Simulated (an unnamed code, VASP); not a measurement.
# One calculation of HfNb2CN2, two programs

```
Hf Nb C N
1.0
    -1.73050    1.73050    6.69472
     1.73050   -1.73050    6.69472
     1.73050    1.73050   -6.69472
Hf Nb C N
1 2 1 2
Direct
  0.00000 0.00000 0.00000
  0.33173 0.33173 0.00000
  0.66827 0.66827 0.00000
  0.50000 0.50000 0.00000
  0.75000 0.25000 0.50000
  0.25000 0.75000 0.50000
```

Change from the starting cell: species swapped into the TbNi2B2C type (I4/mmm, No. 139).

Alike in both runs: functional PBE; k mesh 16 × 16 × 16; occupations gaussian, width 0.1 eV; no spin polarisation.

The unnamed code relaxed the structure, and its values are those at the end. VASP's run is a single point on that final structure, the one shown.

|  | VASP | unnamed code |
| --- | --- | --- |
| version | VASP 6.6.1 | unnamed code |
| potentials or method | VASP PAW PBE potentials, release 64 (Hf_pv, Nb_sv, C, N) | scalar-relativistic, plane waves, PAW |
| plane-wave cutoff (eV) | 520 | 420 |
| valence electrons in the cell | 50 | 66 |

|  | VASP | unnamed code | unnamed code less VASP |
| --- | --- | --- | --- |
| gap on the k mesh at the Fermi level (eV) | none | none | - |
| pressure (GPa) | -0.6 | 0.0 | +0.57 |
| rms of the force components (eV/Å) | 0.005 | 0.001 | -0.0041 |

A gap of «none» marks a metal or a gap that the smearing closes. VASP's potentials hold 50 valence electrons a cell and the unnamed code's 66, so a difference there can come from the potentials and not from the codes.

Neither program's run includes spin-orbit coupling.

How long it took:

- unnamed code: 8.3 min of wall time on 1 thread of an Arm Neoverse N1, started by `dft run input.yaml --threads 1 --pin off --max-ram 2560MiB --backend cpu --events-out ev --progress --plain --runs-dir out`.

Each time is that of a single run on a host shared with other jobs, which can slow it. The unnamed code's time covers its whole relaxation, of 5 steps. The unnamed code was a development build. These times show the scale of the cost.
